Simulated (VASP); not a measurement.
# PbO2: relaxation of cell and atoms with PBE

Crystal: PbO2.

```
CELL_PARAMETERS angstrom
3.81827 0.00000 0.00000
-1.90914 3.30672 0.00000
0.00000 0.00000 3.36315
ATOMIC_POSITIONS crystal
Pb 0.00000 0.00000 0.00000
O 0.33333 0.66667 0.50000
O 0.66667 0.33333 0.50000
```

* Program: VASP 6.6.1
* Task: relaxation of cell and atoms
* Functional: PBE
* Potentials or basis: VASP PAW PBE potentials, release 64 (Pb_d, O)
* Cutoff: 600 eV
* k mesh: 6 × 6 × 6
* Occupations: fermi-dirac, width 0.02 eV
* Spin: no spin polarisation
* Dipole correction: no
* Further INCAR settings: ALGO = Normal; EDIFF = 1e-07; IBRION = 2; EDIFFG = -0.02; NSW = 80; ISIF = 3

The relaxed volume is 14.11 Å³/atom and the relaxed cell is a = 3.814 Å, b = 3.814 Å, c = 3.359 Å, α = 90.00°, β = 90.00°, γ = 120.00°. The space group after relaxing (to 0.1 Å) is P6/mmm (No. 191) and the energy gained by relaxing is 0.0 meV/atom. The ionic steps are 2 and the pressure after relaxing is 0.1 GPa. The band gap on the k mesh is zero (bands 13 and 14 overlap by 0.84 eV).

Final structure:
```cif
data_structure
_symmetry_space_group_name_H-M 'P 1'
_symmetry_Int_Tables_number 1
_cell_length_a 3.8143
_cell_length_b 3.8143
_cell_length_c 3.3592
_cell_angle_alpha 90.000
_cell_angle_beta 90.000
_cell_angle_gamma 120.000
_cell_volume 42.32
loop_
_atom_site_label
_atom_site_type_symbol
_atom_site_fract_x
_atom_site_fract_y
_atom_site_fract_z
_atom_site_occupancy
Pb1 Pb 0.00000 0.00000 0.00000 1
O1 O 0.33333 0.66667 0.50000 1
O2 O 0.66667 0.33333 0.50000 1
```

Levels at points of the mesh, in eV from the Fermi level:
```tsv
k point	band 9	band 10	band 11	band 12	band 13	band 14	band 15	band 16	band 17
(0.00, 0.00, 0.00)	-3.55	-3.55	-3.12	-1.17	-1.17	-0.46	7.39	7.39	9.10
(0.50, 0.00, 0.00)	-4.85	-1.86	-1.38	-0.97	-0.77	0.59	2.52	6.51	7.97
(0.00, 0.00, 0.50)	-3.55	-3.55	-1.18	-0.34	-0.34	0.22	1.66	6.90	6.90
(0.50, 0.00, 0.50)	-4.44	-4.36	-4.02	-1.28	-0.43	0.57	3.82	4.71	5.52
```

Wall time 37 s on 1 thread of Intel Xeon 8481C, on a shared host, peak memory 0.19 GiB.

Caveat: spin-orbit coupling is left out, which moves the levels of the heavy elements.
